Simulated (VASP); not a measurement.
# Lu3AlN4 in VASP: further runs

Lu3AlN4 is run at these levels: PBE; tasks: single point.

All numbers are computed with VASP 6.6.1; they aren't measurements. Logs are shortened: lines on timing, memory, paths and dates and some standing lists are left out, and cuts for length are marked.

## 1. The cell of the first run

The typed cell holds 8 atoms: a = 4.996 Å, b = 4.996 Å, c = 4.996 Å, α = 109.50°, β = 109.50°, γ = 109.42°.

The cell was generated, and may not be a known phase.

## 2. Single point, PBE

INCAR

```
SYSTEM = Lu3AlN4
  PREC = Accurate
  ENCUT = 600
  EDIFF = 1E-6
  ISMEAR = 0
  SIGMA = 0.15
  LREAL = .False.
  LASPH = .True.
  NELM = 120
  ALGO = Normal
  ISIF = 2
  LWAVE = .False.
  LCHARG = .False.
  GGA = PE
  NBANDS = 59
  GGA_COMPAT = .False.
```

KPOINTS

```
regular mesh
0
Gamma
  3 3 3
  0 0 0
```

POSCAR

```
Lu3AlN4
1.0
   -2.8835462613      2.8835462613      2.8863654120
    2.8835462613     -2.8835462613      2.8863654120
    2.8835462613      2.8835462613     -2.8863654120
Lu Al N
3 1 4
Direct
    0.5000000000      0.5000000000      0.0000000000
    0.5000000000      0.0000000000      0.5000000000
    0.0000000000      0.5000000000      0.5000000000
    0.0000000000      0.0000000000      0.0000000000
    0.5000000000      0.5000000000      0.5000000000
    0.0000000000      0.0000000000      0.5000000000
    0.5000000000      0.0000000000      0.0000000000
    0.0000000000      0.5000000000      0.0000000000
```

Potentials or basis: VASP PAW PBE potentials, release 64 (Lu, Al, N).

Run with:

```console
> cat potpaw_PBE.64/Lu/POTCAR potpaw_PBE.64/Al/POTCAR potpaw_PBE.64/N/POTCAR > POTCAR
> mpirun -np 1 vasp_std > vasp.out
```

OUTCAR:

```text
SYSTEM = Lu3AlN4
   PREC = Accurate
   ENCUT = 600
   EDIFF = 1E-6
   ISMEAR = 0
   LREAL = .False.
   LASPH = .True.
   NELM = 120
   ISIF = 2
   GGA = PE

 ion  position               nearest neighbor table
   1  0.500  0.500  0.000-   5 2.50   6 2.50   7 2.50   8 2.50   5 2.50   7 2.50   8 2.50   6 2.50
                             2 2.88   2 2.88   3 2.88   3 2.88   4 2.89   4 2.89
   2  0.500  0.000  0.500-   5 2.50   6 2.50   7 2.50   8 2.50   7 2.50   5 2.50   6 2.50   8 2.50
                             1 2.88   1 2.88   4 2.88   4 2.88   3 2.89   3 2.89
   3  0.000  0.500  0.500-   5 2.50   6 2.50   7 2.50   8 2.50   8 2.50   6 2.50   5 2.50   7 2.50
                             4 2.88   1 2.88   1 2.88   4 2.88   2 2.89   2 2.89
   4  0.000  0.000  0.000-   5 2.50   6 2.50   7 2.50   8 2.50   6 2.50   8 2.50   7 2.50   5 2.50
                             3 2.88   2 2.88   2 2.88   3 2.88   1 2.89   1 2.89
   5  0.500  0.500  0.500-   1 2.50   2 2.50   3 2.50   4 2.50   1 2.50   2 2.50   3 2.50   4 2.50

   6  0.000  0.000  0.500-   1 2.50   2 2.50   3 2.50   4 2.50   4 2.50   3 2.50   2 2.50   1 2.50

   7  0.500  0.000  0.000-   1 2.50   2 2.50   3 2.50   4 2.50   2 2.50   1 2.50   4 2.50   3 2.50

   8  0.000  0.500  0.000-   1 2.50   2 2.50   3 2.50   4 2.50   3 2.50   4 2.50   1 2.50   2 2.50

  LATTYP: Found a body centered tetragonal cell.
 ALAT       =     5.7670925226
 C/A-ratio  =     1.0009776679

  Lattice vectors:

 A1 = (  -2.8835462613,   2.8835462613,   2.8863654120)
 A2 = (   2.8835462613,  -2.8835462613,   2.8863654120)
 A3 = (   2.8835462613,   2.8835462613,  -2.8863654120)

Analysis of symmetry for initial positions (statically):
=====================================================================
 Subroutine PRICEL returns:
 Original cell was already a primitive cell.

 Routine SETGRP: Setting up the symmetry group for a
 body centered tetragonal supercell.

 Subroutine GETGRP returns: Found 16 space group operations
 (whereof 16 operations were pure point group operations)
 out of a pool of 16 trial point group operations.

The static configuration has the point symmetry D_4h.

Analysis of symmetry for dynamics (positions and initial velocities):
=====================================================================
 Subroutine PRICEL returns:
 Original cell was already a primitive cell.

 Routine SETGRP: Setting up the symmetry group for a
 body centered tetragonal supercell.

 Subroutine GETGRP returns: Found 16 space group operations
 (whereof 16 operations were pure point group operations)
 out of a pool of 16 trial point group operations.

The dynamic configuration has the point symmetry D_4h.

[... 100 lines left out ...]
   TEBEG  =    0.0;   TEEND  =   0.0 temperature during run
   PSTRESS=    0.0 pullay stress
   NELECT =      98.0000    total number of electrons
   NUPDOWN=      -1.0000    fix difference up-down
   EMIN   =  10.00;   EMAX   =-10.00  energy-range for DOS
   EFERMI =   0.00;   METHOD = LEGACY
   ISMEAR =     0;   SIGMA  =   0.15  broadening in eV -4-tet -1-fermi 0-gaus
   EFERMI_NEDOS =   21; number of points for ismear=-14 and -15
   IALGO  =     38    algorithm
   IMIX   =      4    mixing-type and parameters
     AMIX     =   0.40;   BMIX     =  1.00
     AMIX_MAG =   1.60;   BMIX_MAG =  1.00
  volume/ion in A,a.u.               =      12.00        80.98
  Fermi-wavevector in a.u.,A,eV,Ry     =   1.648397  3.115019 36.969921  2.717213
  Thomas-Fermi vector in A             =   2.737693
   LORBIT       =      0    0 simple, 1 ext, 2 COOP (PROOUT), +10 PAW based schemes
   GGA     = PE    functional components
   LHFCALC =     F    Hartree Fock is set to
   AEXX    =    0.0000 exact exchange contribution
   IVDW    =     0    specifies the selected vdW correction
   LEPSILON=     F    determine dielectric tensor
   LRPA    =     F    only Hartree local field effects (RPA)
 non-spin polarized calculation
 Gauss-broadening in eV      SIGMA  =   0.15
  energy-cutoff  :      600.00
  volume of cell :       96.00
 maximum number of plane-waves:      3222
   NGX = 19   NGY = 19   NGZ = 19

 number of electron      97.9999968 magnetization

 Free energy of the ion-electron system (eV)
  ---------------------------------------------------
  ext. energy  EPLUGINS =         0.00000000
  ---------------------------------------------------
  free energy    TOTEN  =       -54.35510487 eV

  energy without entropy =      -54.27681580  energy(sigma->0) =      -54.31596033

 E-fermi :   5.1709     XC(G=0): -12.6858

 val. band max:        5.1647663662   @ k =   0.0000   0.0000   0.0000
 cond. band min:       5.1983281314   @ k =  -0.3333   0.3333   0.0000
 fundamental gap:      0.0335617652
 Fermi energy:         5.1708959932

 k-point     1 :       0.0000    0.0000    0.0000
  band No.  band energies     occupation
      1     -50.2562      2.00000
      2     -50.1081      2.00000
      3     -50.1070      2.00000
      4     -21.6504      2.00000
      5     -21.6504      2.00000
      6     -21.6417      2.00000
[... 361 lines left out ...]
     58      12.3425      0.00000
     59      12.3425      0.00000

------------------------ aborting loop because EDIFF is reached ----------------------------------------

  FORCE on cell =-STRESS in cart. coord.  units (eV):
  Direction    XX          YY          ZZ          XY          YZ          ZX
  --------------------------------------------------------------------------------------
  -------------------------------------------------------------------------------------
  Total        0.2875354      0.2875354      0.0944694      0.0000000     -0.0000000      0.0000000
  in kB        4.7988457      4.7988457      1.5766550      0.0000000     -0.0000000      0.0000000
  external PRESSURE =       3.7247822 kB  Pullay stress =       0.0000000 kB

 VOLUME and BASIS-vectors are now :
 -----------------------------------------------------------------------------
  energy-cutoff  :      600.00
  volume of cell :       96.00
      direct lattice vectors                 reciprocal lattice vectors
    -2.883546261  2.883546261  2.886365412     0.000000000  0.173397600  0.173228240
     2.883546261 -2.883546261  2.886365412     0.173397600  0.000000000  0.173228240
     2.883546261  2.883546261 -2.886365412     0.173397600  0.173397600  0.000000000

 POSITION                                       TOTAL-FORCE (eV/Angst)
 -----------------------------------------------------------------------------------
      0.00000      0.00000      2.88637         0.000000     -0.000000      0.000000
      0.00000      2.88355      0.00000        -0.000000      0.000000     -0.000000
      2.88355      0.00000      0.00000        -0.000000     -0.000000      0.000000
      0.00000      0.00000      0.00000        -0.000000      0.000000     -0.000000
      1.44177      1.44177      1.44318        -0.000000      0.000000     -0.000000
      1.44177      1.44177     -1.44318         0.000000      0.000000     -0.000000
     -1.44177      1.44177      1.44318        -0.000000      0.000000     -0.000000
      1.44177     -1.44177      1.44318         0.000000      0.000000     -0.000000
 -----------------------------------------------------------------------------------
    total drift:                               -0.000000     -0.000000      0.000000

  FREE ENERGIE OF THE ION-ELECTRON SYSTEM (eV)
  ---------------------------------------------------
  free  energy   TOTEN  =       -54.3551048651 eV

  energy  without entropy=      -54.2768158025  energy(sigma->0) =      -54.31596033
```

OSZICAR:

```text
N       E                     dE             d eps       ncg     rms          rms(c)
DAV:   1     0.107140708782E+04    0.10714E+04   -0.36721E+04  1092   0.582E+03
DAV:   2     0.161704832506E+03   -0.90970E+03   -0.85419E+03   908   0.992E+02
DAV:   3    -0.335154523241E+02   -0.19522E+03   -0.18208E+03   786   0.260E+02
DAV:   4    -0.609689642905E+02   -0.27454E+02   -0.26864E+02   946   0.876E+01
DAV:   5    -0.631948684592E+02   -0.22259E+01   -0.22101E+01  1168   0.221E+01    0.199E+01
DAV:   6    -0.539741674260E+02    0.92207E+01   -0.40478E+01  1237   0.115E+02    0.914E+00
DAV:   7    -0.544775387469E+02   -0.50337E+00   -0.11426E+01  1080   0.277E+01    0.573E+00
DAV:   8    -0.546538756839E+02   -0.17634E+00   -0.57399E+00  1232   0.152E+01    0.396E+00
DAV:   9    -0.543565531697E+02    0.29732E+00   -0.30361E+00  1272   0.149E+01    0.113E+00
DAV:  10    -0.543525550924E+02    0.39981E-02   -0.17328E-01  1016   0.347E+00    0.367E-01
DAV:  11    -0.543550423429E+02   -0.24873E-02   -0.22279E-02   968   0.130E+00    0.187E-01
DAV:  12    -0.543559395100E+02   -0.89717E-03   -0.49068E-03  1144   0.120E+00    0.215E-01
DAV:  13    -0.543551595461E+02    0.77996E-03   -0.44855E-03  1269   0.814E-01    0.733E-02
DAV:  14    -0.543551154076E+02    0.44139E-04   -0.62123E-04  1016   0.312E-01    0.368E-02
DAV:  15    -0.543551056103E+02    0.97972E-05   -0.18151E-04  1018   0.865E-02    0.132E-02
DAV:  16    -0.543551075906E+02   -0.19803E-05   -0.19895E-05   965   0.131E-01    0.127E-02
DAV:  17    -0.543551048012E+02    0.27894E-05   -0.75360E-06   808   0.333E-02    0.470E-03
DAV:  18    -0.543551048651E+02   -0.63959E-07   -0.79208E-07   418   0.122E-02
   1 F= -.54355105E+02 E0= -.54315960E+02  d E =-.782891E-01
```

Run time: 2 min. Hardware: 1 thread of Intel Xeon 8481C, shared host; peak memory 0.26 GiB.

What came out:

```yaml
Free_energy: -54.3551 eV
Pressure: 0.4 GPa
Band_gap_on_the_k_mesh: 0.03 eV (least direct gap 0.10 eV)
```

Stress tensor (GPa, compression positive):
```
0.48 0.00 0.00
0.00 0.48 0.00
0.00 0.00 0.16
```

Levels at points of the mesh, in eV from the valence-band top:
```csv
k point,band 45,band 46,band 47,band 48,band 49,band 50,band 51,band 52,band 53,band 54
"(0.00, 0.00, 0.00)",-0.10,-0.09,-0.09,0.00,0.00,0.56,0.57,0.61,2.98,2.99
```

Caveat: the k points lie up to 0.51 Å⁻¹ apart; semilocal functionals underestimate gaps, and a narrow one can read as zero; spin-orbit coupling is left out, which moves the levels of the heavy elements.

## 3. Single point, PBE

This run uses another cell than the first one, of 11.97 Å³/atom.

INCAR

```
SYSTEM = Lu3AlN4
PREC = Accurate ; ENCUT = 600
EDIFF = 1E-6 ; ISMEAR = 0
SIGMA = 0.15 ; LREAL = .FALSE.
LASPH = .TRUE. ; NELM = 120
ALGO = Normal ; ISIF = 2
LWAVE = .FALSE. ; LCHARG = .TRUE.
GGA = PE ; LELF = .TRUE.
LVHAR = .TRUE. ; NBANDS = 59
GGA_COMPAT = .FALSE.
```

KPOINTS

```
Automatic mesh
0
G
  3 3 3
  0 0 0
```

POSCAR

```
Lu3AlN4
1.0
   -2.8818842712      2.8818842712      2.8818842712
    2.8818842712     -2.8818842712      2.8818842712
    2.8818842712      2.8818842712     -2.8818842712
Lu Al N
3 1 4
Direct
    0.0000000000      0.5000000000      0.5000000000
    0.5000000000      0.0000000000      0.5000000000
    0.5000000000      0.5000000000      0.0000000000
    0.0000000000      0.0000000000      0.0000000000
    0.5000000000      0.5000000000      0.5000000000
    0.0000000000      0.0000000000      0.5000000000
    0.0000000000      0.5000000000      0.0000000000
    0.5000000000      0.0000000000      0.0000000000
```

Potentials or basis: VASP PAW PBE potentials, release 64 (Lu, Al, N).

Run with:

```console
> cat potpaw_PBE.64/Lu/POTCAR potpaw_PBE.64/Al/POTCAR potpaw_PBE.64/N/POTCAR > POTCAR
> mpirun -np 1 vasp_std > vasp.out
```

Wall time 2.2 min (1 thread of Intel Xeon (Emerald Rapids), shared host); peak memory 0.25 GiB.

Results (log left out):

| Property | Result |
| --- | --- |
| Free energy | -54.3539 eV |
| Pressure | 0.7 GPa |
| Band gap on the k mesh | 0.04 eV (least direct gap 0.10 eV) |

Levels at points of the mesh, in eV from the valence-band top:
```
           k point  band 45  band 46  band 47  band 48  band 49  band 50  band 51  band 52  band 53  band 54
(0.00, 0.00, 0.00)    -0.09    -0.09    -0.09     0.00     0.00     0.57     0.57     0.62     2.99     2.99
```

Caveat: the k points lie up to 0.51 Å⁻¹ apart; semilocal functionals underestimate gaps, and a narrow one can read as zero; spin-orbit coupling is left out, which moves the levels of the heavy elements; an odd mesh through Γ misses points on the zone boundary, where band edges can lie.
